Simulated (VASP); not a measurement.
# TiCo (Pm-3m) in VASP: further runs

The runs below take TiCo through single point, with PBE.

All numbers are computed with VASP 6.6.1; they aren't measurements. Logs are shortened: lines on timing, memory, paths and dates and some standing lists are left out, and cuts for length are marked.

## Step 1: The cell of the first run

It takes space group Pm-3m (No. 221, cubic). The conventional cell has a = 2.986 Å, b = 2.986 Å, c = 2.986 Å, α = 90.00°, β = 90.00°, γ = 90.00°. Within 3.4 Å of Ti (site symmetry m-3m) lie 8 Co at 2.59 Å and 6 Ti at 2.99 Å. Co (site symmetry m-3m) has 8 Ti at 2.59 Å and 6 Co at 2.99 Å within 3.4 Å.

## Step 2: Single point, PBE, collinear spin, ferromagnetic start

File INCAR:

```
SYSTEM = TiCo
ALGO = Normal
EDIFF = 1E-6
ENCUT = 520
GGA = PE
ISIF = 2
ISMEAR = -1
ISPIN = 2
LASPH = .TRUE.
LCHARG = .TRUE.
LELF = .TRUE.
LMAXMIX = 4
LORBIT = 11
LREAL = .FALSE.
LVHAR = .TRUE.
LWAVE = .FALSE.
MAGMOM = 1 1 2 2
NBANDS = 33
NELM = 150
PREC = Accurate
SIGMA = 0.03
```

File KPOINTS:

```
k-points
0
G
  12 12 6
  0 0 0
```

File POSCAR:

```
TiCo
1.0
    2.9861109900      0.0000000000      0.0000000000
    0.0000000000      2.9861109900      0.0000000000
    0.0000000000      0.0000000000      5.9722219800
Ti Co
2 2
Direct
    0.0000000000      0.0000000000      0.0000000000
    0.0000000000      0.0000000000      0.5000000000
    0.5000000000      0.5000000000      0.2500000000
    0.5000000000      0.5000000000      0.7500000000
```

Potentials or basis: VASP PAW PBE potentials, release 64 (Ti_sv, Co).

Run with:

```console
cat potpaw_PBE.64/Ti_sv/POTCAR potpaw_PBE.64/Co/POTCAR > POTCAR
mpirun -np 1 vasp_std > vasp.out
```

OUTCAR:

```text
SYSTEM = TiCo
   EDIFF = 1E-6
   ENCUT = 520
   GGA = PE
   ISIF = 2
   ISMEAR = -1
   ISPIN = 2
   LASPH = .TRUE.
   LORBIT = 11
   LREAL = .FALSE.
   NELM = 150
   PREC = Accurate

 ion  position               nearest neighbor table
   1  0.000  0.000  0.000-   3 2.59   4 2.59   3 2.59   4 2.59   3 2.59   4 2.59   3 2.59   4 2.59

   2  0.000  0.000  0.500-   3 2.59   4 2.59   3 2.59   4 2.59   3 2.59   4 2.59   3 2.59   4 2.59

   3  0.500  0.500  0.250-   1 2.59   2 2.59   1 2.59   2 2.59   1 2.59   2 2.59   1 2.59   2 2.59
                             4 2.99   4 2.99
   4  0.500  0.500  0.750-   1 2.59   2 2.59   1 2.59   2 2.59   1 2.59   2 2.59   1 2.59   2 2.59
                             3 2.99   3 2.99

  LATTYP: Found a simple tetragonal cell.
 ALAT       =     2.9861109900
 C/A-ratio  =     2.0000000000

  Lattice vectors:

 A1 = (   2.9861109900,   0.0000000000,   0.0000000000)
 A2 = (   0.0000000000,   2.9861109900,   0.0000000000)
 A3 = (   0.0000000000,   0.0000000000,   5.9722219800)

Analysis of symmetry for initial positions (statically):
=====================================================================
 Subroutine PRICEL returns following result:

  LATTYP: Found a simple cubic cell.
 ALAT       =     2.9861109900

  Lattice vectors:

 A1 = (   2.9861109900,   0.0000000000,   0.0000000000)
 A2 = (   0.0000000000,   2.9861109900,   0.0000000000)
 A3 = (   0.0000000000,   0.0000000000,   2.9861109900)

   2 primitive cells build up your supercell.

 Routine SETGRP: Setting up the symmetry group for a
 simple tetragonal supercell.

 Subroutine GETGRP returns: Found 16 space group operations
 (whereof 16 operations were pure point group operations)
 out of a pool of 16 trial point group operations.

The static configuration has the point symmetry D_4h.

Analysis of symmetry for dynamics (positions and initial velocities):
=====================================================================
 Subroutine PRICEL returns following result:

  LATTYP: Found a simple cubic cell.
 ALAT       =     2.9861109900

  Lattice vectors:

 A1 = (   2.9861109900,   0.0000000000,   0.0000000000)
 A2 = (   0.0000000000,   2.9861109900,   0.0000000000)
 A3 = (   0.0000000000,   0.0000000000,   2.9861109900)

   2 primitive cells build up your supercell.

 Routine SETGRP: Setting up the symmetry group for a
 simple tetragonal supercell.

 Subroutine GETGRP returns: Found 16 space group operations
 (whereof 16 operations were pure point group operations)
 out of a pool of 16 trial point group operations.

The dynamic configuration has the point symmetry D_4h.

Analysis of structural, dynamic, and magnetic symmetry:
=====================================================================
 Subroutine PRICEL returns following result:

  LATTYP: Found a simple cubic cell.
 ALAT       =     2.9861109900

  Lattice vectors:

 A1 = (   2.9861109900,   0.0000000000,   0.0000000000)
 A2 = (   0.0000000000,   2.9861109900,   0.0000000000)
 A3 = (   0.0000000000,   0.0000000000,   2.9861109900)

   2 primitive cells build up your supercell.

 Routine SETGRP: Setting up the symmetry group for a
 simple tetragonal supercell.

 Subroutine GETGRP returns: Found 16 space group operations
 (whereof 16 operations were pure point group operations)
 out of a pool of 16 trial point group operations.

The overall configuration has the point symmetry D_4h.

 Subroutine INISYM returns: Found 16 space group operations
 (whereof 16 operations are pure point group operations),
 and found     2 'primitive' translations

----------------------------------------------------------------------------------------

                                     Primitive cell

  volume of cell :      26.6267

  direct lattice vectors                    reciprocal lattice vectors
     2.986110990  0.000000000  0.000000000     0.334883735  0.000000000  0.000000000
     0.000000000  2.986110990  0.000000000     0.000000000  0.334883735  0.000000000
     0.000000000  0.000000000  2.986110990     0.000000000  0.000000000  0.334883735

  length of vectors
     2.986110990  2.986110990  2.986110990     0.334883735  0.334883735  0.334883735

  position of ions in fractional coordinates (direct lattice)
     0.000000000  0.000000000  0.000000000
     0.500000000  0.500000000  0.500000000

  ion indices of the primitive-cell ions
   primitive index   ion index
                 1           1
                 2           3

----------------------------------------------------------------------------------------

 KPOINTS: k-points

Automatic generation of k-mesh.
 Grid dimensions read from file:
 generate k-points for:   12   12    6

 Generating k-lattice:

  Cartesian coordinates                     Fractional coordinates (reciprocal lattice)
     0.027906978  0.000000000  0.000000000     0.083333333  0.000000000  0.000000000
     0.000000000  0.027906978  0.000000000     0.000000000  0.083333333  0.000000000
     0.000000000  0.000000000  0.027906978     0.000000000  0.000000000  0.166666667

  Length of vectors
     0.027906978  0.027906978  0.027906978

  Shift w.r.t. Gamma in fractional coordinates (k-lattice)
     0.000000000  0.000000000  0.000000000

 Subroutine IBZKPT returns following result:
 ===========================================

 Found    112 irreducible k-points:

 Following reciprocal coordinates:
            Coordinates               Weight
  0.000000  0.000000  0.000000      1.000000
  0.083333  0.000000  0.000000      4.000000
  0.166667  0.000000  0.000000      4.000000
  0.250000  0.000000  0.000000      4.000000
  0.333333  0.000000  0.000000      4.000000
  0.416667  0.000000  0.000000      4.000000
[... 16 lines left out ...]
  0.333333  0.333333  0.000000      4.000000
  0.416667  0.333333  0.000000      8.000000
 [... further k-points ...]
   k-points           NKPTS =    112   k-points in BZ     NKDIM =    112   number of bands    NBANDS=     33
   number of dos      NEDOS =    301   number of ions     NIONS =      4
   total plane-waves  NPLWV =  27648
   dimension x,y,z NGX =    24 NGY =   24 NGZ =   48
   dimension x,y,z NGXF=    48 NGYF=   48 NGZF=   96
   ions per type =               2   2
   NGX,Y,Z   is equivalent  to a cutoff of  13.36, 13.36, 13.36 a.u.
   NGXF,Y,Z  is equivalent  to a cutoff of  26.72, 26.72, 26.72 a.u.
 SYSTEM =  TiCo
   PREC   = accura    normal or accurate (medium, high low for compatibility)
   ISTART =      0    job   : 0-new  1-cont  2-samecut
   ICHARG =      2    charge: 1-file 2-atom 10-const
   ISPIN  =      2    spin polarized calculation?
   LNONCOLLINEAR =      F non collinear calculations
   LSORBIT =      F    spin-orbit coupling
   LASPH  =      T    aspherical Exc in radial PAW
   ENCUT  =  520.0 eV  38.22 Ry    6.18 a.u.   5.55  5.55 11.10*2*pi/ulx,y,z
   NELM   =    150;   NELMIN=  2; NELMDL= -5     # of ELM steps
   EDIFF  = 0.1E-05   stopping-criterion for ELM
   LREAL  =      F    real-space projection
   EDIFFG = 0.1E-04   stopping-criterion for IOM
   NSW    =      0    number of steps for IOM
   IBRION =     -1    ionic relax: 0-MD 1-quasi-New 2-CG
   NFREE  =      0    steps in history (QN), initial steepest desc. (CG)
   ISIF   =      2    stress and relaxation
   ISYM   =      2    0-nonsym 1-usesym 2-fastsym
   POTIM  = 0.5000    time-step for ionic-motion
   TEBEG  =    0.0;   TEEND  =   0.0 temperature during run
   PSTRESS=    0.0 pullay stress
   NELECT =      42.0000    total number of electrons
   NUPDOWN=      -1.0000    fix difference up-down
   EMIN   =  10.00;   EMAX   =-10.00  energy-range for DOS
   EFERMI =   0.00;   METHOD = LEGACY
   ISMEAR =    -1;   SIGMA  =   0.03  broadening in eV -4-tet -1-fermi 0-gaus
   EFERMI_NEDOS =   21; number of points for ismear=-14 and -15
   IALGO  =     38    algorithm
   IMIX   =      4    mixing-type and parameters
     AMIX     =   0.40;   BMIX     =  1.00
     AMIX_MAG =   1.60;   BMIX_MAG =  1.00
  volume/ion in A,a.u.               =      13.31        89.84
  Fermi-wavevector in a.u.,A,eV,Ry     =   1.512546  2.858298 31.127355  2.287796
  Thomas-Fermi vector in A             =   2.622456
   LORBIT       =     11    0 simple, 1 ext, 2 COOP (PROOUT), +10 PAW based schemes
   GGA     = PE    functional components
   LHFCALC =     F    Hartree Fock is set to
   AEXX    =    0.0000 exact exchange contribution
   IVDW    =     0    specifies the selected vdW correction
   LEPSILON=     F    determine dielectric tensor
   LRPA    =     F    only Hartree local field effects (RPA)
 spin polarized calculation
  energy-cutoff  :      520.00
  volume of cell :       53.25
 maximum number of plane-waves:      1458
 NGX is ok and might be reduce to    24
   NGX = 11   NGY = 11   NGZ = 23

 number of electron      41.9999967 magnetization       1.7156813

 Free energy of the ion-electron system (eV)
  ---------------------------------------------------
  ext. energy  EPLUGINS =         0.00000000
  ---------------------------------------------------
  free energy    TOTEN  =       -31.35184431 eV

  energy without entropy =      -31.33803803  energy(sigma->0) =      -31.34494117

 E-fermi :   9.9553     XC(G=0): -12.5751

 val. band max:        9.9544690458   @ k =   0.3333   0.0000   0.3333
 cond. band min:       9.9572141355   @ k =   0.1667   0.0833   0.0000
 fundamental gap:      0.0027450897
 Fermi energy:         9.9553097321

 spin component 1

 k-point     1 :       0.0000    0.0000    0.0000
  band No.  band energies     occupation
      1     -47.2280      1.00000
      2     -47.1964      1.00000
      3     -23.6183      1.00000
      4     -23.3205      1.00000
      5     -23.3205      1.00000
      6     -23.3205      1.00000
[... 25 lines left out ...]
     32      18.8495      0.00000
     33      18.8495      0.00000

 k-point     2 :       0.0833    0.0000    0.0000
  band No.  band energies     occupation
      1     -47.2259      1.00000
      2     -47.1945      1.00000
      3     -23.6152      1.00000
      4     -23.3408      1.00000
      5     -23.3190      1.00000
      6     -23.3190      1.00000
[... 25 lines left out ...]
     32      18.1829      0.00000
     33      19.1706      0.00000
[... 754 lines left out ...]
     32      15.2561      0.00000
     33      18.2648      0.00000

 k-point    24 :       0.4167    0.3333    0.0000
  band No.  band energies     occupation
      1     -47.1770      1.00000
      2     -47.1480      1.00000
      3     -23.5648      1.00000
      4     -23.5525      1.00000
      5     -23.5324      1.00000
      6     -23.5066      1.00000
[... 25 lines left out ...]
     32      15.8411      0.00000
     33      17.7693      0.00000

 [... further k-points ...]

 spin component 2

 k-point     1 :       0.0000    0.0000    0.0000
  band No.  band energies     occupation
      1     -47.2319      1.00000
      2     -47.2000      1.00000
      3     -23.6259      1.00000
      4     -23.3252      1.00000
      5     -23.3252      1.00000
      6     -23.3252      1.00000
[... 25 lines left out ...]
     32      18.8884      0.00000
     33      18.8884      0.00000

 k-point     2 :       0.0833    0.0000    0.0000
  band No.  band energies     occupation
      1     -47.2297      1.00000
      2     -47.1980      1.00000
      3     -23.6228      1.00000
      4     -23.3457      1.00000
      5     -23.3237      1.00000
      6     -23.3237      1.00000
[... 25 lines left out ...]
     32      18.2379      0.00000
     33      19.2158      0.00000
[... 754 lines left out ...]
     32      15.3465      0.00000
     33      18.3987      0.00000

 k-point    24 :       0.4167    0.3333    0.0000
  band No.  band energies     occupation
      1     -47.1804      1.00000
      2     -47.1511      1.00000
      3     -23.5721      1.00000
      4     -23.5598      1.00000
      5     -23.5395      1.00000
      6     -23.5133      1.00000
[... 25 lines left out ...]
     32      15.9379      0.00000
     33      17.9935      0.00000

 [... further k-points ...]

------------------------ aborting loop because EDIFF is reached ----------------------------------------

  FORCE on cell =-STRESS in cart. coord.  units (eV):
  Direction    XX          YY          ZZ          XY          YZ          ZX
  --------------------------------------------------------------------------------------
  -------------------------------------------------------------------------------------
  Total       -0.2673337     -0.2673337     -0.2673511      0.0000000      0.0000000     -0.0000000
  in kB       -8.0429687     -8.0429687     -8.0434924      0.0000000      0.0000000     -0.0000000
  external PRESSURE =      -8.0431432 kB  Pullay stress =       0.0000000 kB

 VOLUME and BASIS-vectors are now :
 -----------------------------------------------------------------------------
  energy-cutoff  :      520.00
  volume of cell :       53.25
      direct lattice vectors                 reciprocal lattice vectors
     2.986110990  0.000000000  0.000000000     0.334883735  0.000000000  0.000000000
     0.000000000  2.986110990  0.000000000     0.000000000  0.334883735  0.000000000
     0.000000000  0.000000000  5.972221980     0.000000000  0.000000000  0.167441867

 POSITION                                       TOTAL-FORCE (eV/Angst)
 -----------------------------------------------------------------------------------
      0.00000      0.00000      0.00000         0.000000      0.000000     -0.000000
      0.00000      0.00000      2.98611         0.000000      0.000000      0.000000
      1.49306      1.49306      1.49306         0.000000      0.000000     -0.000000
      1.49306      1.49306      4.47917         0.000000      0.000000     -0.000000
 -----------------------------------------------------------------------------------
    total drift:                                0.000000     -0.000000     -0.000000

  FREE ENERGIE OF THE ION-ELECTRON SYSTEM (eV)
  ---------------------------------------------------
  free  energy   TOTEN  =       -31.3518443056 eV

  energy  without entropy=      -31.3380380288  energy(sigma->0) =      -31.34494117

 total charge

# of ion       s       p       d       tot
------------------------------------------
    1        2.247   6.180   1.858  10.285
    2        2.247   6.180   1.858  10.285
    3        0.524   0.461   7.302   8.287
    4        0.524   0.461   7.302   8.287
--------------------------------------------------
tot          5.543  13.282  18.320  37.145

 magnetization (x)

# of ion       s       p       d       tot
------------------------------------------
    1       -0.002  -0.012  -0.008  -0.023
    2       -0.002  -0.012  -0.008  -0.023
    3        0.027  -0.004   0.904   0.927
    4        0.027  -0.004   0.904   0.927
--------------------------------------------------
tot          0.050  -0.033   1.793   1.810
```

Wall time 12 min (1 thread of Intel Xeon 8259CL, shared host); peak memory 0.4 GiB.

What came out:

* Free energy: -31.3518 eV
* Pressure: -0.8 GPa
* Net moment: 1.72 μB per cell
* Site moments: Ti -0.02; Co +0.93 μB
* Valence electrons inside the program's atomic spheres: Ti 10.29; Co 8.29

Levels at points of the mesh, in eV from the Fermi level:
Spin up:
```
           k point  band 19  band 20  band 21  band 22  band 23  band 24  band 25  band 26
(0.00, 0.00, 0.00)    -1.90    -1.55    -0.73    -0.64     0.45     0.45     0.63     0.63
(0.50, 0.00, 0.00)    -1.53    -0.81    -0.73    -0.64     0.60     0.60     0.63     0.63
(0.50, 0.50, 0.00)    -1.53    -1.50    -1.50    -0.81     0.60     0.60     1.07     2.41
(0.00, 0.00, 0.50)    -1.73    -1.73    -0.04    -0.04     0.47     0.47     1.49     1.49
(0.50, 0.00, 0.50)    -1.41    -1.41    -0.94    -0.94     0.37     0.37     1.08     1.08
(0.50, 0.50, 0.50)    -1.11    -1.11    -1.11    -1.11    -0.88    -0.88     1.84     1.84
```
Spin down:
```
           k point  band 17  band 18  band 19  band 20  band 21  band 22  band 23  band 24
(0.00, 0.00, 0.00)    -1.35    -1.35    -1.35    -0.92    -0.83     0.56     0.64     0.64
(0.50, 0.00, 0.00)    -1.43    -0.92    -0.83    -0.04     0.26     0.56     0.58     0.58
(0.50, 0.50, 0.00)    -2.11    -2.11    -0.04    -0.01    -0.01     0.26     0.58     0.58
(0.00, 0.00, 0.50)    -1.41    -1.41    -1.15    -1.15     0.34     0.34     1.12     1.12
(0.50, 0.00, 0.50)    -1.66    -1.66    -1.25    -1.25     0.19     0.19     0.45     0.45
(0.50, 0.50, 0.50)    -1.04    -1.04    -1.04    -1.04    -0.02    -0.02     0.25     0.25
```

## Step 3: Single point, PBE

File INCAR:

```
SYSTEM = TiCo
PREC = Accurate
ENCUT = 520
EDIFF = 1E-6
ISMEAR = -1
SIGMA = 0.03
LREAL = .FALSE.
LASPH = .TRUE.
NELM = 80
ALGO = Normal
ISIF = 2
LWAVE = .FALSE.
LCHARG = .FALSE.
GGA = PE
NBANDS = 29
```

File KPOINTS:

```
regular mesh
0
G
  12 12 6
  0 0 0
```

POSCAR is that of step 2.

Potentials or basis: VASP PAW PBE potentials, release 64 (Ti_sv, Co).

Run with:

```console
cat potpaw_PBE.64/Ti_sv/POTCAR potpaw_PBE.64/Co/POTCAR > POTCAR
mpirun -np 1 vasp_std > vasp.out
```

Run time: 3.2 min. Hardware: 1 thread of Oxide Virtual Turin-like, shared host; peak memory 0.25 GiB.

Results (log left out):

```
Free energy            : -31.2687 eV
Pressure               : -2.9 GPa
Band gap on the k mesh : zero (bands 21 and 22 overlap by 1.27 eV)
```

Levels at points of the mesh, in eV from the Fermi level:
```csv
k point,band 18,band 19,band 20,band 21,band 22,band 23,band 24,band 25
"(0.00, 0.00, 0.00)",-1.46,-1.46,-1.04,-0.80,0.10,0.62,0.62,0.76
"(0.50, 0.00, 0.00)",-1.04,-0.80,-0.60,-0.16,0.10,0.62,0.62,0.63
"(0.50, 0.50, 0.00)",-2.10,-0.60,-0.57,-0.57,-0.16,0.63,0.63,1.19
"(0.00, 0.00, 0.50)",-1.52,-1.27,-1.27,0.16,0.16,0.84,0.84,1.51
"(0.50, 0.00, 0.50)",-1.89,-1.26,-1.26,-0.24,-0.24,0.43,0.43,1.25
"(0.50, 0.50, 0.50)",-1.04,-1.04,-1.04,-0.59,-0.59,-0.21,-0.21,1.89
```

Caveat: the run has no spin polarisation.
